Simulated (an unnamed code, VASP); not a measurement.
# One calculation of GaN, two programs

The input POSCAR:

```
GaN
1.0
   -3.1799996605      0.0000000000      0.0000000000
   -1.5899998302     -2.7539604900      0.0000000000
   -4.3726585331     -2.5245555812     10.3320000000
Ga N
4 4
Direct
   -0.4974260417     -0.4974260417      0.9062500000
   -0.0390760417     -0.0390760417      0.4062500000
    0.5234322917      0.5234322917      0.1562500000
    0.0650822917      0.0650822917      0.6562500000
    0.2473927083      0.2473927083      0.0937500000
   -0.2109572917     -0.2109572917      0.5937500000
    0.3515510417      0.3515510417      0.3437500000
   -0.1067989583     -0.1067989583      0.8437500000
```

The input INCAR.step1:

```
ALGO     = Normal         # electronic algorithm
EDIFF    = 1E-4           # SCF threshold, eV
ENCUT    = 520            # plane-wave cutoff, eV
GGA      = PE             # functional
ISMEAR   = 0              # smearing method
LASPH    = T              # aspherical terms in the spheres
LCHARG   = F              # write CHGCAR
LREAL    = F              # projectors in reciprocal space
LWAVE    = T              # write WAVECAR
NBANDS   = 46             # bands
NELM     = 100            # most SCF steps
PREC     = Accurate       # precision mode
SIGMA    = 0.05           # smearing width, eV
```

INCAR.step2

```
ALGO     = Normal         # electronic algorithm
EDIFF    = 1E-6           # SCF threshold, eV
ENCUT    = 520            # plane-wave cutoff, eV
ISIF     = 2              # what is computed and relaxed
ISMEAR   = 0              # smearing method
ISTART   = 1            
LASPH    = T              # aspherical terms in the spheres
LCHARG   = F              # write CHGCAR
LMIXTAU  = T            
LREAL    = F              # projectors in reciprocal space
LWAVE    = F              # write WAVECAR
METAGGA  = R2SCAN         # meta-GGA
NBANDS   = 46             # bands
NELM     = 100            # most SCF steps
PREC     = Accurate       # precision mode
SIGMA    = 0.05           # smearing width, eV
```

The input KPOINTS:

```
k-points
0
Gamma
  10 10 3
```

Input for the unnamed code:

```yaml
crystal:
  lattice:
    - [-3.1799996605, 0.0, 0.0]
    - [-1.5899998302, -2.75396049, 0.0]
    - [-4.3726585331, -2.5245555812, 10.332]
  atoms:
    - { symbol: Ga, position: [-0.4974260417, -0.4974260417, 0.90625] }
    - { symbol: Ga, position: [-0.0390760417, -0.0390760417, 0.40625] }
    - { symbol: Ga, position: [0.5234322917, 0.5234322917, 0.15625] }
    - { symbol: Ga, position: [0.0650822917, 0.0650822917, 0.65625] }
    - { symbol: "N", position: [0.2473927083, 0.2473927083, 0.09375] }
    - { symbol: "N", position: [-0.2109572917, -0.2109572917, 0.59375] }
    - { symbol: "N", position: [0.3515510417, 0.3515510417, 0.34375] }
    - { symbol: "N", position: [-0.1067989583, -0.1067989583, 0.84375] }
basis:
  ecutwfc: 500
kpoints:
  mp_grid: { grid: [10, 10, 3] }
hamiltonian:
  xc: r2scan
scf:
  occupations: { method: gaussian, width: 0.05 }
output:
  forces: true
  stress: true
  eigenvalues: true
```

Alike in both runs: task single point; functional r2SCAN; k mesh 10 × 10 × 3; occupations gaussian, width 0.05 eV; no spin polarisation.

```csv
,VASP,unnamed code
version,VASP 6.6.1,unnamed code
potentials or method,"VASP PAW PBE potentials, release 64 (Ga_d, N), cutoff 520 eV","scalar-relativistic, plane waves, PAW"
valence electrons in the cell,72,72
```

|  | VASP | unnamed code | unnamed code less VASP |
| --- | --- | --- | --- |
| gap on the k mesh at the Fermi level (eV) | 2.24 | 2.24 | +0.007 |
| least direct gap on the mesh (eV) | 2.24 | 2.24 | +0.007 |
| pressure (GPa) | 1.7 | 0.6 | -1.10 |
| traceless stress, the component that is largest in VASP (GPa) | -3.13 | -3.16 | -0.030 |
| rms of the force components (eV/Å) | 0.212 | 0.215 | +0.0038 |

VASP's potentials were made for PBE, not for r2SCAN. Atom by atom the forces differ by 0.007 eV/Å (rms over components). The functional is the same, so the differences come from potentials, cutoffs and numerics.

Run times:

|  | unnamed code | VASP |
| --- | --- | --- |
| wall time | 49 s | not given |
| run on | 2 threads | 1 core |
| processor | virtual AMD Turin (Zen 5) | Intel Xeon 8259CL |
| launch command | `dft run input.yaml --threads 2 --pin off --max-ram 5120MiB --backend cpu --events-out ev --progress --plain --runs-dir out` | `mpirun -np 1 vasp_std > vasp.out` |

Each run was timed once on a host shared with other jobs, which can slow it. A run may also have computed things that aren't shown. The unnamed code was a development build.
